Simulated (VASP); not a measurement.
InSbH6:

```xyz
8
Lattice="4.2564 0.0000 0.0000 0.0000 2.8552 4.6350 0.0000 -2.8552 4.6350" Properties=species:S:1:pos:R:3 pbc="T T T"
In    2.1282    0.0000    5.5568
Sb    0.0000    0.0000    8.3611
H     0.0000    1.5698    6.1170
H     0.0000   -1.5698    6.1170
H     0.0000    0.0000    3.8364
H     2.1282    1.3048    3.1679
H     2.1282   -1.3048    3.1679
H     2.1282    0.0000    0.7557
```

- Program: VASP 6.6.1
- Task: relaxation of cell and atoms
- Functional: PBEsol
- Potentials or basis: VASP PAW PBE potentials, release 64 (In_d, Sb_d_GW, H)
- Cutoff: 500 eV
- k mesh: 6 × 4 × 4
- Occupations: fermi-dirac, width 0.03 eV
- Spin: no spin polarisation

At the start: pressure -13.8 GPa; volume 14.08 Å³/atom.

Problem. Where does the relaxation end?

Solution. Over 56 steps the energy falls by 631.2 meV/atom and the volume is 10.76 Å³/atom (-23.6 %); space group Amm2 (No. 38, to 0.1 Å) before and after.

Step by step:
```tsv
step	energy change (eV)	largest force (eV/Å)	pressure (GPa)	volume (Å³)
1	0.0000	0.6823	-13.76	112.66
3	-0.3768	1.0677	57.52	50.67
5	-2.9783	1.0868	3.95	68.15
7	-3.1722	0.6165	1.98	69.90
9	-3.2080	0.8950	8.18	68.42
11	-3.4321	0.4905	3.89	70.81
13	-3.8944	0.5664	0.13	80.54
15	-4.1319	0.3943	-0.81	85.55
17	-4.1924	0.3721	1.57	84.53
19	-4.2493	0.4476	0.94	86.57
21	-4.3338	0.4495	-0.72	90.22
23	-4.4643	0.3468	-1.34	92.79
25	-4.5356	0.4994	1.27	89.71
27	-4.6571	0.6224	2.85	85.57
29	-4.7980	0.5157	-1.51	87.30
31	-4.9316	0.3047	1.09	82.50
33	-5.0039	0.2547	-0.78	84.26
35	-5.0290	0.1702	0.72	83.70
37	-5.0435	0.0794	-0.31	85.57
39	-5.0483	0.0357	0.02	85.44
41	-5.0488	0.0178	0.02	85.48
43	-5.0489	0.0097	-0.06	85.65
45	-5.0490	0.0121	0.03	85.58
47	-5.0491	0.0140	0.03	85.62
49	-5.0492	0.0182	-0.02	85.81
51	-5.0493	0.0595	-0.14	86.16
53	-5.0496	0.0281	-0.06	86.00
55	-5.0497	0.0161	0.01	86.03
56	-5.0498	0.0083	-0.01	86.06
```

Final structure:
```yaml
crystal:
  lattice:
    - [3.27158, 0.00000, 0.00000]
    - [0.00000, 3.10221, 4.23995]
    - [0.00000, -3.10221, 4.23995]
  atoms:
    - { symbol: In, position: [0.50000, 0.47645, 0.47645] }
    - { symbol: Sb, position: [0.00000, 0.00721, 0.00721] }
    - { symbol: H, position: [0.00000, 0.82845, 0.39571] }
    - { symbol: H, position: [0.00000, 0.39571, 0.82845] }
    - { symbol: H, position: [0.00000, 0.35299, 0.35299] }
    - { symbol: H, position: [0.50000, 0.71282, 0.09261] }
    - { symbol: H, position: [0.50000, 0.09261, 0.71282] }
    - { symbol: H, position: [0.50000, 0.13375, 0.13375] }
```

Caveat: the volume moved by over 15 % at a fixed basis, so the end points are rough; the PAW data sets were made with another functional, which shifts forces and pressure a little.

Cost: the PBEsol cell relaxation behind this (8 atoms in its input) took 49 min (wall time) on one MPI rank of Intel Xeon Platinum 8259CL (Skylake/Cascade Lake). Command: `mpirun -np 1 vasp_std > vasp.out`. The host was shared with other jobs.
